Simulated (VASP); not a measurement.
# CdS (F-43m) in VASP: notebook

Runs on CdS. Level: PBE. Tasks: single point, vibrations by perturbation theory.

Everything below comes from runs of VASP 6.6.1. Logs are shortened: lines on timing, memory, paths and dates and some standing lists are left out, and cuts for length are marked.

## (1) The cell of the first run

It takes space group F-43m (No. 216, cubic). The conventional cell has a = 5.926 Å, b = 5.926 Å, c = 5.926 Å, α = 90.00°, β = 90.00°, γ = 90.00°. Cd (site symmetry -43m) has 4 S at 2.57 Å within 3.4 Å. Within 3.4 Å of S (site symmetry -43m) lie 4 Cd at 2.57 Å.

## (2) Single point, PBE

POSCAR

```
CdS
1.0
    0.0000000000      2.9632110598      2.9632110598
    2.9632110598      0.0000000000      2.9632110598
    2.9632110598      2.9632110598      0.0000000000
Cd S
1 1
Direct
    0.0000000000      0.0000000000      0.0000000000
    0.2500000000      0.2500000000      0.2500000000
```

INCAR.step1

```
SYSTEM = CdS
ALGO     = Normal         ! electronic algorithm
EDIFF    = 1E-6           ! SCF threshold, eV
ENCUT    = 400            ! plane-wave cutoff, eV
GGA      = PE             ! functional
GGA_COMPAT= .FALSE.      
ISIF     = 2              ! what is computed and relaxed
ISMEAR   = 0              ! smearing method
LASPH    = .TRUE.         ! aspherical terms in the spheres
LCHARG   = .TRUE.         ! write CHGCAR
LORBIT   = 11             ! projections on sites
LREAL    = .FALSE.        ! projectors in reciprocal space
LWAVE    = .FALSE.        ! write WAVECAR
NBANDS   = 16             ! bands
NEDOS    = 2001           ! points of the DOS
NELM     = 120            ! most SCF steps
PREC     = Accurate       ! precision mode
SIGMA    = 0.02           ! smearing width, eV
```

KPOINTS.step1

```
k-points
0
G
  8 8 8
  0 0 0
```

INCAR.step2

```
SYSTEM = CdS
ALGO     = Normal         ! electronic algorithm
EDIFF    = 1E-6           ! SCF threshold, eV
ENCUT    = 400            ! plane-wave cutoff, eV
GGA      = PE             ! functional
GGA_COMPAT= .FALSE.      
ICHARG   = 11             ! starting density
ISIF     = 2              ! what is computed and relaxed
ISMEAR   = -5             ! smearing method
LASPH    = .TRUE.         ! aspherical terms in the spheres
LCHARG   = .FALSE.        ! write CHGCAR
LORBIT   = 11             ! projections on sites
LREAL    = .FALSE.        ! projectors in reciprocal space
LWAVE    = .FALSE.        ! write WAVECAR
NBANDS   = 16             ! bands
NEDOS    = 2001           ! points of the DOS
NELM     = 120            ! most SCF steps
PREC     = Accurate       ! precision mode
SIGMA    = 0.02           ! smearing width, eV
```

KPOINTS.step2

```
k-points
0
G
  12 12 12
  0 0 0
```

Potentials or basis: VASP PAW PBE potentials, release 64 (Cd, S).

Launch:

```console
$ cat potpaw_PBE.64/Cd/POTCAR potpaw_PBE.64/S/POTCAR > POTCAR
$ cp INCAR.step1 INCAR
$ cp KPOINTS.step1 KPOINTS
$ mpirun -np 1 vasp_std > vasp.out
$ cp INCAR.step2 INCAR
$ cp KPOINTS.step2 KPOINTS
$ mpirun -np 1 vasp_std > vasp.out
```

OUTCAR:

```text
SYSTEM = CdS
   EDIFF = 1E-6
   ENCUT = 400
   GGA = PE
   ICHARG = 11
   ISIF = 2
   ISMEAR = -5
   LASPH = .TRUE.
   LORBIT = 11
   LREAL = .FALSE.
   NELM = 120
   PREC = Accurate

 ion  position               nearest neighbor table
   1  0.000  0.000  0.000-   2 2.57   2 2.57   2 2.57   2 2.57
   2  0.250  0.250  0.250-   1 2.57   1 2.57   1 2.57   1 2.57

  LATTYP: Found a face centered cubic cell.
 ALAT       =     5.9264221196

  Lattice vectors:

 A1 = (   0.0000000000,   2.9632110598,   2.9632110598)
 A2 = (   2.9632110598,   0.0000000000,   2.9632110598)
 A3 = (   2.9632110598,   2.9632110598,   0.0000000000)

Analysis of symmetry for initial positions (statically):
=====================================================================
 Subroutine PRICEL returns:
 Original cell was already a primitive cell.

 Routine SETGRP: Setting up the symmetry group for a
 face centered cubic supercell.

 Subroutine GETGRP returns: Found 24 space group operations
 (whereof 24 operations were pure point group operations)
 out of a pool of 48 trial point group operations.

The static configuration has the point symmetry T_d .

Analysis of symmetry for dynamics (positions and initial velocities):
=====================================================================
 Subroutine PRICEL returns:
 Original cell was already a primitive cell.

 Routine SETGRP: Setting up the symmetry group for a
 face centered cubic supercell.

 Subroutine GETGRP returns: Found 24 space group operations
 (whereof 24 operations were pure point group operations)
 out of a pool of 48 trial point group operations.

The dynamic configuration has the point symmetry T_d .

 Subroutine INISYM returns: Found 24 space group operations
 (whereof 24 operations are pure point group operations),
 and found     1 'primitive' translations

----------------------------------------------------------------------------------------

                                     Primitive cell

  volume of cell :      52.0377

  direct lattice vectors                    reciprocal lattice vectors
     0.000000000  2.963211060  2.963211060    -0.168735871  0.168735871  0.168735871
     2.963211060  0.000000000  2.963211060     0.168735871 -0.168735871  0.168735871
     2.963211060  2.963211060  0.000000000     0.168735871  0.168735871 -0.168735871

  length of vectors
     4.190613269  4.190613269  4.190613269     0.292259102  0.292259102  0.292259102

  position of ions in fractional coordinates (direct lattice)
     0.000000000  0.000000000  0.000000000
     0.250000000  0.250000000  0.250000000

  ion indices of the primitive-cell ions
   primitive index   ion index
                 1           1
                 2           2

----------------------------------------------------------------------------------------

 KPOINTS: k-points

Automatic generation of k-mesh.
 Grid dimensions read from file:
 generate k-points for:   12   12   12

 Generating k-lattice:

  Cartesian coordinates                     Fractional coordinates (reciprocal lattice)
    -0.014061323  0.014061323  0.014061323     0.083333333  0.000000000  0.000000000
     0.014061323 -0.014061323  0.014061323     0.000000000  0.083333333  0.000000000
     0.014061323  0.014061323 -0.014061323     0.000000000  0.000000000  0.083333333

  Length of vectors
     0.024354925  0.024354925  0.024354925

  Shift w.r.t. Gamma in fractional coordinates (k-lattice)
     0.000000000  0.000000000  0.000000000

 TETIRR: Found    247 inequivalent tetrahedra from    10368

 Subroutine IBZKPT returns following result:
 ===========================================

 Found     72 irreducible k-points:

 Following reciprocal coordinates:
            Coordinates               Weight
  0.000000  0.000000  0.000000      1.000000
  0.083333  0.000000  0.000000      8.000000
  0.166667  0.000000  0.000000      8.000000
  0.250000  0.000000  0.000000      8.000000
  0.333333  0.000000  0.000000      8.000000
  0.416667  0.000000  0.000000      8.000000
[... 16 lines left out ...]
  0.500000  0.166667  0.000000     24.000000
 -0.416667  0.166667  0.000000     24.000000
 [... further k-points ...]
   k-points           NKPTS =     72   k-points in BZ     NKDIM =     72   number of bands    NBANDS=     16
   number of dos      NEDOS =   2001   number of ions     NIONS =      2
   total plane-waves  NPLWV =  21952
   dimension x,y,z NGX =    28 NGY =   28 NGZ =   28
   dimension x,y,z NGXF=    56 NGYF=   56 NGZF=   56
   ions per type =               1   1
   NGX,Y,Z   is equivalent  to a cutoff of  11.11, 11.11, 11.11 a.u.
   NGXF,Y,Z  is equivalent  to a cutoff of  22.22, 22.22, 22.22 a.u.
 SYSTEM =  CdS
   PREC   = accura    normal or accurate (medium, high low for compatibility)
   ISTART =      0    job   : 0-new  1-cont  2-samecut
   ICHARG =     11    charge: 1-file 2-atom 10-const
   ISPIN  =      1    spin polarized calculation?
   LNONCOLLINEAR =      F non collinear calculations
   LSORBIT =      F    spin-orbit coupling
   LASPH  =      T    aspherical Exc in radial PAW
   ENCUT  =  400.0 eV  29.40 Ry    5.42 a.u.   6.83  6.83  6.83*2*pi/ulx,y,z
   NELM   =    120;   NELMIN=  2; NELMDL=  0     # of ELM steps
   EDIFF  = 0.1E-05   stopping-criterion for ELM
   LREAL  =      F    real-space projection
   EDIFFG = 0.1E-04   stopping-criterion for IOM
   NSW    =      0    number of steps for IOM
   IBRION =     -1    ionic relax: 0-MD 1-quasi-New 2-CG
   NFREE  =      0    steps in history (QN), initial steepest desc. (CG)
   ISIF   =      2    stress and relaxation
   ISYM   =      2    0-nonsym 1-usesym 2-fastsym
   POTIM  = 0.5000    time-step for ionic-motion
   TEBEG  =    0.0;   TEEND  =   0.0 temperature during run
   PSTRESS=    0.0 pullay stress
   NELECT =      18.0000    total number of electrons
   NUPDOWN=      -1.0000    fix difference up-down
   EMIN   =  10.00;   EMAX   =-10.00  energy-range for DOS
   EFERMI =   0.00;   METHOD = LEGACY
   ISMEAR =    -5;   SIGMA  =   0.02  broadening in eV -4-tet -1-fermi 0-gaus
   EFERMI_NEDOS =   21; number of points for ismear=-14 and -15
   IALGO  =     38    algorithm
   IMIX   =      4    mixing-type and parameters
     AMIX     =   0.40;   BMIX     =  1.00
     AMIX_MAG =   1.60;   BMIX_MAG =  1.00
  volume/ion in A,a.u.               =      26.02       175.58
  Fermi-wavevector in a.u.,A,eV,Ry     =   1.149193  2.171660 17.968469  1.320645
  Thomas-Fermi vector in A             =   2.285864
   LORBIT       =     11    0 simple, 1 ext, 2 COOP (PROOUT), +10 PAW based schemes
   GGA     = PE    functional components
   LHFCALC =     F    Hartree Fock is set to
   AEXX    =    0.0000 exact exchange contribution
   IVDW    =     0    specifies the selected vdW correction
   LEPSILON=     F    determine dielectric tensor
   LRPA    =     F    only Hartree local field effects (RPA)
 non-spin polarized calculation
 Fermi weights with tetrahedron method with Bloechl corrections
  energy-cutoff  :      400.00
  volume of cell :       52.04
 maximum number of plane-waves:       960

 number of electron      18.0000004 magnetization

 Free energy of the ion-electron system (eV)
  ---------------------------------------------------
  ext. energy  EPLUGINS =         0.00000000
  ---------------------------------------------------
  free energy    TOTEN  =        -6.14513821 eV

  energy without entropy =       -6.14513821  energy(sigma->0) =       -6.14513821

 E-fermi :   0.9217     XC(G=0):  -8.9285

 val. band max:        0.9188112374   @ k =   0.0000   0.0000   0.0000
 cond. band min:       1.9609230782   @ k =   0.0000   0.0000   0.0000
 fundamental gap:      1.0421118409
 Fermi energy:         0.9216996914

 k-point     1 :       0.0000    0.0000    0.0000
  band No.  band energies     occupation
      1     -11.1709      2.00000
      2      -6.6486      2.00000
      3      -6.6486      2.00000
      4      -6.6486      2.00000
      5      -6.2287      2.00000
      6      -6.2287      2.00000
[... 8 lines left out ...]
     15      12.3248      0.00000
     16      12.3248      0.00000

 k-point     2 :       0.0833    0.0000    0.0000
  band No.  band energies     occupation
      1     -11.1454      2.00000
      2      -6.6394      2.00000
      3      -6.6394      2.00000
      4      -6.6264      2.00000
      5      -6.2292      2.00000
      6      -6.2292      2.00000
[... 8 lines left out ...]
     15      11.9864      0.00000
     16      12.4797      0.00000

 k-point     3 :       0.1667    0.0000    0.0000
  band No.  band energies     occupation
      1     -11.0754      2.00000
      2      -6.6153      2.00000
      3      -6.6153      2.00000
      4      -6.5533      2.00000
      5      -6.2287      2.00000
      6      -6.2287      2.00000
[... 8 lines left out ...]
     15      11.5646      0.00000
     16      12.6123      0.00000

 k-point     4 :       0.2500    0.0000    0.0000
  band No.  band energies     occupation
      1     -10.9796      2.00000
      2      -6.5859      2.00000
      3      -6.5859      2.00000
      4      -6.4179      2.00000
      5      -6.2245      2.00000
      6      -6.2245      2.00000
[... 8 lines left out ...]
     15      11.5137      0.00000
     16      12.1314      0.00000

 k-point     5 :       0.3333    0.0000    0.0000
  band No.  band energies     occupation
      1     -10.8838      2.00000
      2      -6.5611      2.00000
      3      -6.5611      2.00000
      4      -6.2175      2.00000
      5      -6.2138      2.00000
      6      -6.2138      2.00000
[... 8 lines left out ...]
     15      11.9570      0.00000
     16      11.9570      0.00000

 k-point     6 :       0.4167    0.0000    0.0000
  band No.  band energies     occupation
      1     -10.8141      2.00000
      2      -6.5467      2.00000
      3      -6.5467      2.00000
      4      -6.2016      2.00000
      5      -6.2016      2.00000
      6      -5.9989      2.00000
[... 8 lines left out ...]
     15      12.7607      0.00000
     16      12.7607      0.00000
[... 267 lines left out ...]
 k-point    21 :       0.3333    0.1667    0.0000
  band No.  band energies     occupation
      1     -10.8855      2.00000
      2      -6.5442      2.00000
      3      -6.5166      2.00000
      4      -6.3650      2.00000
      5      -6.2020      2.00000
      6      -6.1927      2.00000
[... 8 lines left out ...]
     15      12.7147      0.00000
     16      13.7465      0.00000

 k-point    22 :       0.4167    0.1667    0.0000
  band No.  band energies     occupation
      1     -10.8080      2.00000
      2      -6.5291      2.00000
      3      -6.4975      2.00000
      4      -6.2915      2.00000
      5      -6.1871      2.00000
      6      -6.0477      2.00000
[... 8 lines left out ...]
     15      13.2375      0.00000
     16      13.5551      0.00000

 k-point    23 :       0.5000    0.1667    0.0000
  band No.  band energies     occupation
      1     -10.7601      2.00000
      2      -6.5214      2.00000
      3      -6.4913      2.00000
      4      -6.2533      2.00000
      5      -6.1905      2.00000
      6      -5.8732      2.00000
[... 8 lines left out ...]
     15      13.4149      0.00000
     16      13.6480      0.00000

 k-point    24 :      -0.4167    0.1667    0.0000
  band No.  band energies     occupation
      1     -10.7540      2.00000
      2      -6.5193      2.00000
      3      -6.4969      2.00000
      4      -6.2304      2.00000
      5      -6.2055      2.00000
      6      -5.8375      2.00000
[... 8 lines left out ...]
     15      12.5397      0.00000
     16      13.5046      0.00000

 [... further k-points ...]

------------------------ aborting loop because EDIFF is reached ----------------------------------------

  FORCE on cell =-STRESS in cart. coord.  units (eV):
  Direction    XX          YY          ZZ          XY          YZ          ZX
  --------------------------------------------------------------------------------------
  -------------------------------------------------------------------------------------
  Total       -0.0318539     -0.0318539     -0.0318539      0.0000000     -0.0000000      0.0000000
  in kB       -0.9807448     -0.9807448     -0.9807448      0.0000000     -0.0000000      0.0000000
  external PRESSURE =      -0.9807448 kB  Pullay stress =       0.0000000 kB

 VOLUME and BASIS-vectors are now :
 -----------------------------------------------------------------------------
  energy-cutoff  :      400.00
  volume of cell :       52.04
      direct lattice vectors                 reciprocal lattice vectors
     0.000000000  2.963211060  2.963211060    -0.168735871  0.168735871  0.168735871
     2.963211060  0.000000000  2.963211060     0.168735871 -0.168735871  0.168735871
     2.963211060  2.963211060  0.000000000     0.168735871  0.168735871 -0.168735871

 POSITION                                       TOTAL-FORCE (eV/Angst)
 -----------------------------------------------------------------------------------
      0.00000      0.00000      0.00000        -0.000000     -0.000000     -0.000000
      1.48161      1.48161      1.48161         0.000000      0.000000      0.000000
 -----------------------------------------------------------------------------------
    total drift:                                0.000000      0.000000      0.000000

  FREE ENERGIE OF THE ION-ELECTRON SYSTEM (eV)
  ---------------------------------------------------
  free  energy   TOTEN  =        -6.1451382114 eV

  energy  without entropy=       -6.1451382114  energy(sigma->0) =       -6.14513821

 total charge

# of ion       s       p       d       tot
------------------------------------------
    1        0.418   0.300   9.560  10.278
    2        1.325   2.381   0.000   3.706
--------------------------------------------------
tot          1.744   2.680   9.560  13.984
```

Run time: 41 s. Hardware: 1 thread of Intel Xeon (Emerald Rapids), shared host; peak memory 0.17 GiB.

Results:

- Valence electrons inside the program's atomic spheres: Cd 10.28; S 3.71

Levels at points of the mesh, in eV from the valence-band top:
```tsv
k point	band 6	band 7	band 8	band 9	band 10	band 11	band 12	band 13
(0.00, 0.00, 0.00)	-7.15	0.00	0.00	0.00	1.04	6.55	6.55	6.55
(0.50, 0.00, 0.00)	-6.81	-4.12	-0.69	-0.69	2.94	7.01	7.01	7.33
(0.50, 0.50, 0.00)	-6.75	-3.75	-1.72	-1.72	3.63	4.28	9.04	10.49
```

(Continued in part 2 of 2.)
